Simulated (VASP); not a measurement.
# GaP (F-43m) in VASP: single point with PBE

Aim: the single point of GaP with PBE.

All numbers are computed with VASP 6.6.1; they aren't measurements. Logs are shortened: lines on timing, memory, paths and dates and some standing lists are left out, and cuts for length are marked.

## Step 1: The cell of the first run

The structure is cubic, space group F-43m (No. 216). The conventional cell has a = 5.507 Å, b = 5.507 Å, c = 5.507 Å, α = 90.00°, β = 90.00°, γ = 90.00°. Ga (site symmetry -43m) has 4 P at 2.38 Å within 3.1 Å. P (site symmetry -43m) has 4 Ga at 2.38 Å within 3.1 Å.

## Step 2: Single point, PBE

File INCAR:

```
PREC = Accurate ; ENCUT = 500
EDIFF = 1E-6 ; ISMEAR = 0
SIGMA = 0.02 ; LREAL = F
LASPH = T ; NELM = 120
ALGO = Normal ; ISIF = 2
LWAVE = F ; LCHARG = T
GGA = PE ; LELF = T
LVHAR = T ; NBANDS = 16
GGA_COMPAT = F
```

File KPOINTS:

```
regular mesh
0
Gamma
  10 10 10
```

File POSCAR:

```
GaP
1.0
    0.0000000000      2.7533029095      2.7533029095
    2.7533029095      0.0000000000      2.7533029095
    2.7533029095      2.7533029095      0.0000000000
Ga P
1 1
Direct
    0.0000000000      0.0000000000      0.0000000000
    0.2500000000      0.2500000000      0.2500000000
```

Potentials or basis: VASP PAW PBE potentials, release 64 (Ga_d, P).

Command:

```console
cat potpaw_PBE.64/Ga_d/POTCAR potpaw_PBE.64/P/POTCAR > POTCAR
mpirun -np 1 vasp_std > vasp.out
```

OUTCAR:

```text
PREC = Accurate
   ENCUT = 500
   EDIFF = 1E-6
   ISMEAR = 0
   LREAL = F
   LASPH = T
   NELM = 120
   ISIF = 2
   GGA = PE

 ion  position               nearest neighbor table
   1  0.000  0.000  0.000-   2 2.38   2 2.38   2 2.38   2 2.38
   2  0.250  0.250  0.250-   1 2.38   1 2.38   1 2.38   1 2.38

  LATTYP: Found a face centered cubic cell.
 ALAT       =     5.5066058190

  Lattice vectors:

 A1 = (   0.0000000000,   2.7533029095,   2.7533029095)
 A2 = (   2.7533029095,   0.0000000000,   2.7533029095)
 A3 = (   2.7533029095,   2.7533029095,   0.0000000000)

Analysis of symmetry for initial positions (statically):
=====================================================================
 Subroutine PRICEL returns:
 Original cell was already a primitive cell.

 Routine SETGRP: Setting up the symmetry group for a
 face centered cubic supercell.

 Subroutine GETGRP returns: Found 24 space group operations
 (whereof 24 operations were pure point group operations)
 out of a pool of 48 trial point group operations.

The static configuration has the point symmetry T_d .

Analysis of symmetry for dynamics (positions and initial velocities):
=====================================================================
 Subroutine PRICEL returns:
 Original cell was already a primitive cell.

 Routine SETGRP: Setting up the symmetry group for a
 face centered cubic supercell.

 Subroutine GETGRP returns: Found 24 space group operations
 (whereof 24 operations were pure point group operations)
 out of a pool of 48 trial point group operations.

The dynamic configuration has the point symmetry T_d .

 Subroutine INISYM returns: Found 24 space group operations
 (whereof 24 operations are pure point group operations),
 and found     1 'primitive' translations

----------------------------------------------------------------------------------------

                                     Primitive cell

  volume of cell :      41.7438

  direct lattice vectors                    reciprocal lattice vectors
     0.000000000  2.753302909  2.753302909    -0.181600070  0.181600070  0.181600070
     2.753302909  0.000000000  2.753302909     0.181600070 -0.181600070  0.181600070
     2.753302909  2.753302909  0.000000000     0.181600070  0.181600070 -0.181600070

  length of vectors
     3.893758316  3.893758316  3.893758316     0.314540547  0.314540547  0.314540547

  position of ions in fractional coordinates (direct lattice)
     0.000000000  0.000000000  0.000000000
     0.250000000  0.250000000  0.250000000

  ion indices of the primitive-cell ions
   primitive index   ion index
                 1           1
                 2           2

----------------------------------------------------------------------------------------

 KPOINTS: regular mesh

Automatic generation of k-mesh.
 Grid dimensions read from file:
 generate k-points for:   10   10   10

 Generating k-lattice:

  Cartesian coordinates                     Fractional coordinates (reciprocal lattice)
    -0.018160007  0.018160007  0.018160007     0.100000000  0.000000000  0.000000000
     0.018160007 -0.018160007  0.018160007     0.000000000  0.100000000  0.000000000
     0.018160007  0.018160007 -0.018160007     0.000000000  0.000000000  0.100000000

  Length of vectors
     0.031454055  0.031454055  0.031454055

  Shift w.r.t. Gamma in fractional coordinates (k-lattice)
     0.000000000  0.000000000  0.000000000

 Subroutine IBZKPT returns following result:
 ===========================================

 Found     47 irreducible k-points:

 Following reciprocal coordinates:
            Coordinates               Weight
  0.000000  0.000000  0.000000      1.000000
  0.100000  0.000000  0.000000      8.000000
  0.200000  0.000000  0.000000      8.000000
  0.300000  0.000000  0.000000      8.000000
  0.400000  0.000000  0.000000      8.000000
  0.500000  0.000000  0.000000      4.000000
[... 16 lines left out ...]
  0.300000  0.300000  0.000000      6.000000
  0.400000  0.300000  0.000000     24.000000
 [... further k-points ...]
   k-points           NKPTS =     47   k-points in BZ     NKDIM =     47   number of bands    NBANDS=     16
   number of dos      NEDOS =    301   number of ions     NIONS =      2
   total plane-waves  NPLWV =  21952
   dimension x,y,z NGX =    28 NGY =   28 NGZ =   28
   dimension x,y,z NGXF=    56 NGYF=   56 NGZF=   56
   ions per type =               1   1
   NGX,Y,Z   is equivalent  to a cutoff of  11.95, 11.95, 11.95 a.u.
   NGXF,Y,Z  is equivalent  to a cutoff of  23.91, 23.91, 23.91 a.u.
 SYSTEM =  unknown system
   PREC   = accura    normal or accurate (medium, high low for compatibility)
   ISTART =      0    job   : 0-new  1-cont  2-samecut
   ICHARG =      2    charge: 1-file 2-atom 10-const
   ISPIN  =      1    spin polarized calculation?
   LNONCOLLINEAR =      F non collinear calculations
   LSORBIT =      F    spin-orbit coupling
   LASPH  =      T    aspherical Exc in radial PAW
   ENCUT  =  500.0 eV  36.75 Ry    6.06 a.u.   7.10  7.10  7.10*2*pi/ulx,y,z
   NELM   =    120;   NELMIN=  2; NELMDL= -5     # of ELM steps
   EDIFF  = 0.1E-05   stopping-criterion for ELM
   LREAL  =      F    real-space projection
   EDIFFG = 0.1E-04   stopping-criterion for IOM
   NSW    =      0    number of steps for IOM
   IBRION =     -1    ionic relax: 0-MD 1-quasi-New 2-CG
   NFREE  =      0    steps in history (QN), initial steepest desc. (CG)
   ISIF   =      2    stress and relaxation
   ISYM   =      2    0-nonsym 1-usesym 2-fastsym
   POTIM  = 0.5000    time-step for ionic-motion
   TEBEG  =    0.0;   TEEND  =   0.0 temperature during run
   PSTRESS=    0.0 pullay stress
   NELECT =      18.0000    total number of electrons
   NUPDOWN=      -1.0000    fix difference up-down
   EMIN   =  10.00;   EMAX   =-10.00  energy-range for DOS
   EFERMI =   0.00;   METHOD = LEGACY
   ISMEAR =     0;   SIGMA  =   0.02  broadening in eV -4-tet -1-fermi 0-gaus
   EFERMI_NEDOS =   21; number of points for ismear=-14 and -15
   IALGO  =     38    algorithm
   IMIX   =      4    mixing-type and parameters
     AMIX     =   0.40;   BMIX     =  1.00
     AMIX_MAG =   1.60;   BMIX_MAG =  1.00
  volume/ion in A,a.u.               =      20.87       140.85
  Fermi-wavevector in a.u.,A,eV,Ry     =   1.236806  2.337225 20.812692  1.529690
  Thomas-Fermi vector in A             =   2.371400
   LORBIT       =      0    0 simple, 1 ext, 2 COOP (PROOUT), +10 PAW based schemes
   GGA     = PE    functional components
   LHFCALC =     F    Hartree Fock is set to
   AEXX    =    0.0000 exact exchange contribution
   IVDW    =     0    specifies the selected vdW correction
   LEPSILON=     F    determine dielectric tensor
   LRPA    =     F    only Hartree local field effects (RPA)
 non-spin polarized calculation
 Gauss-broadening in eV      SIGMA  =   0.02
  energy-cutoff  :      500.00
  volume of cell :       41.74
 maximum number of plane-waves:      1073
   NGX = 15   NGY = 15   NGZ = 15

 number of electron      18.0000009 magnetization

 Free energy of the ion-electron system (eV)
  ---------------------------------------------------
  ext. energy  EPLUGINS =         0.00000000
  ---------------------------------------------------
  free energy    TOTEN  =        -9.12747716 eV

  energy without entropy =       -9.12747716  energy(sigma->0) =       -9.12747716

 E-fermi :   4.4331     XC(G=0):  -9.6943

 val. band max:        4.3424950626   @ k =   0.0000   0.0000   0.0000
 cond. band min:       5.9160327830   @ k =   0.0000   0.0000   0.0000
 fundamental gap:      1.5735377204
 Fermi energy:         4.4331456767

 k-point     1 :       0.0000    0.0000    0.0000
  band No.  band energies     occupation
      1     -10.1584      2.00000
      2     -10.1584      2.00000
      3     -10.1584      2.00000
      4     -10.0677      2.00000
      5     -10.0677      2.00000
      6      -7.9222      2.00000
[... 8 lines left out ...]
     15      14.0876      0.00000
     16      14.0876      0.00000

 k-point     2 :       0.1000    0.0000    0.0000
  band No.  band energies     occupation
      1     -10.1661      2.00000
      2     -10.1556      2.00000
      3     -10.1556      2.00000
      4     -10.0677      2.00000
      5     -10.0677      2.00000
      6      -7.7973      2.00000
[... 8 lines left out ...]
     15      13.6333      0.00000
     16      13.6333      0.00000

 k-point     3 :       0.2000    0.0000    0.0000
  band No.  band energies     occupation
      1     -10.1853      2.00000
      2     -10.1488      2.00000
      3     -10.1488      2.00000
      4     -10.0673      2.00000
      5     -10.0673      2.00000
      6      -7.4354      2.00000
[... 8 lines left out ...]
     15      13.2210      0.00000
     16      14.3421      0.00000

 k-point     4 :       0.3000    0.0000    0.0000
  band No.  band energies     occupation
      1     -10.2073      2.00000
      2     -10.1418      2.00000
      3     -10.1418      2.00000
      4     -10.0654      2.00000
      5     -10.0654      2.00000
      6      -6.8830      2.00000
[... 8 lines left out ...]
     15      13.6102      0.00000
     16      13.9996      0.00000

 k-point     5 :       0.4000    0.0000    0.0000
  band No.  band energies     occupation
      1     -10.2240      2.00000
      2     -10.1373      2.00000
      3     -10.1373      2.00000
      4     -10.0625      2.00000
      5     -10.0625      2.00000
      6      -6.2714      2.00000
[... 8 lines left out ...]
     15      14.8024      0.00000
     16      14.8024      0.00000

 k-point     6 :       0.5000    0.0000    0.0000
  band No.  band energies     occupation
      1     -10.2302      2.00000
      2     -10.1359      2.00000
      3     -10.1359      2.00000
      4     -10.0611      2.00000
      5     -10.0611      2.00000
      6      -5.9556      2.00000
[... 8 lines left out ...]
     15      15.9305      0.00000
     16      15.9305      0.00000
[... 267 lines left out ...]
 k-point    21 :      -0.3000    0.2000    0.0000
  band No.  band energies     occupation
      1     -10.2263      2.00000
      2     -10.1325      2.00000
      3     -10.1289      2.00000
      4     -10.0680      2.00000
      5     -10.0654      2.00000
      6      -6.1092      2.00000
[... 8 lines left out ...]
     15      15.1783      0.00000
     16      17.0142      0.00000

 k-point    22 :      -0.2000    0.2000    0.0000
  band No.  band energies     occupation
      1     -10.2128      2.00000
      2     -10.1372      2.00000
      3     -10.1362      2.00000
      4     -10.0707      2.00000
      5     -10.0638      2.00000
      6      -6.6934      2.00000
[... 8 lines left out ...]
     15      15.4947      0.00000
     16      16.2318      0.00000

 k-point    23 :       0.3000    0.3000    0.0000
  band No.  band energies     occupation
      1     -10.2334      2.00000
      2     -10.1206      2.00000
      3     -10.1206      2.00000
      4     -10.0869      2.00000
      5     -10.0549      2.00000
      6      -6.5210      2.00000
[... 8 lines left out ...]
     15      15.4087      0.00000
     16      17.8961      0.00000

 k-point    24 :       0.4000    0.3000    0.0000
  band No.  band energies     occupation
      1     -10.2444      2.00000
      2     -10.1153      2.00000
      3     -10.1135      2.00000
      4     -10.0893      2.00000
      5     -10.0530      2.00000
      6      -6.0254      2.00000
[... 8 lines left out ...]
     15      16.0421      0.00000
     16      17.8860      0.00000

 [... further k-points ...]
[... 5 lines left out ...]
  --------------------------------------------------------------------------------------
  -------------------------------------------------------------------------------------
  Total       -0.0247926     -0.0247926     -0.0247926     -0.0000000     -0.0000000      0.0000000
  in kB       -0.9515692     -0.9515692     -0.9515692     -0.0000000     -0.0000000      0.0000000
  external PRESSURE =      -0.9515692 kB  Pullay stress =       0.0000000 kB

 VOLUME and BASIS-vectors are now :
 -----------------------------------------------------------------------------
  energy-cutoff  :      500.00
  volume of cell :       41.74
      direct lattice vectors                 reciprocal lattice vectors
     0.000000000  2.753302909  2.753302909    -0.181600070  0.181600070  0.181600070
     2.753302909  0.000000000  2.753302909     0.181600070 -0.181600070  0.181600070
     2.753302909  2.753302909  0.000000000     0.181600070  0.181600070 -0.181600070

 POSITION                                       TOTAL-FORCE (eV/Angst)
 -----------------------------------------------------------------------------------
      0.00000      0.00000      0.00000         0.000000     -0.000000      0.000000
      1.37665      1.37665      1.37665        -0.000000      0.000000     -0.000000
 -----------------------------------------------------------------------------------
    total drift:                                0.000001      0.000001      0.000001

  FREE ENERGIE OF THE ION-ELECTRON SYSTEM (eV)
  ---------------------------------------------------
  free  energy   TOTEN  =        -9.1274771598 eV

  energy  without entropy=       -9.1274771598  energy(sigma->0) =       -9.12747716
```

Wall time 15 s (1 thread of Intel Xeon 8481C, shared host); peak memory 0.17 GiB.

What came out:

| Property | Result |
| --- | --- |
| Free energy | -9.1275 eV |
| Pressure | -0.1 GPa |
| Band gap on the k mesh | 1.57 eV |

Levels at points of the mesh, in eV from the valence-band top:
| k point | band 5 | band 6 | band 7 | band 8 | band 9 | band 10 | band 11 | band 12 | band 13 | band 14 |
| --- | --- | --- | --- | --- | --- | --- | --- | --- | --- | --- |
| (0.00, 0.00, 0.00) | -14.41 | -12.26 | 0.00 | 0.00 | 0.00 | 1.57 | 3.90 | 3.90 | 3.90 | 8.68 |
| (0.50, 0.00, 0.00) | -14.40 | -10.30 | -6.46 | -1.07 | -1.07 | 1.58 | 4.73 | 4.73 | 8.22 | 10.67 |
| (0.50, 0.50, 0.00) | -14.39 | -9.44 | -6.61 | -2.58 | -2.58 | 1.72 | 1.85 | 10.37 | 10.37 | 10.92 |
